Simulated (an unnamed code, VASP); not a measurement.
Two plane-wave programs on ScGaN

```
Sc Ga N
1.0
     3.10529    0.00000    0.00000
     0.00000    3.10529    0.00000
     0.00000    0.00000    4.47237
Sc Ga N
1 1 1
Direct
  0.00000 0.00000 0.00000
  0.50000 0.50000 0.50000
  0.50000 0.50000 0.00000
```

Change from the starting cell: species swapped into the HoCoC type (P4/mmm, No. 123).

Alike in both runs: functional PBE; k mesh 14 × 14 × 14; occupations gaussian, width 0.1 eV; no spin polarisation.

The unnamed code relaxed the structure, and its values are those at the end. VASP's run is a single point on that final structure, the one shown.

```csv
,VASP,unnamed code
version,VASP 6.6.1,unnamed code
potentials or method,"VASP PAW PBE potentials, release 64 (Sc_sv, Ga_d, N)","scalar-relativistic, plane waves, PAW"
plane-wave cutoff (eV),520,420
valence electrons in the cell,29,29
```

|  | VASP | unnamed code | unnamed code less VASP |
| --- | --- | --- | --- |
| gap on the k mesh at the Fermi level (eV) | none | none | - |
| pressure (GPa) | 0.5 | 0.0 | -0.54 |

A gap of «none» marks a metal or a gap that the smearing closes.

How long it took:

- unnamed code: 7.4 min of wall time on 1 thread of an AMD EPYC (Zen 3), started by `dft run input.yaml --threads 1 --pin off --max-ram 2560MiB --backend cpu --events-out ev --progress --plain --runs-dir out`.

Each run was timed once on a shared host, so it is rough. The unnamed code's time covers its whole relaxation, of 16 steps. The unnamed code was a development build. These times show the scale of the cost.
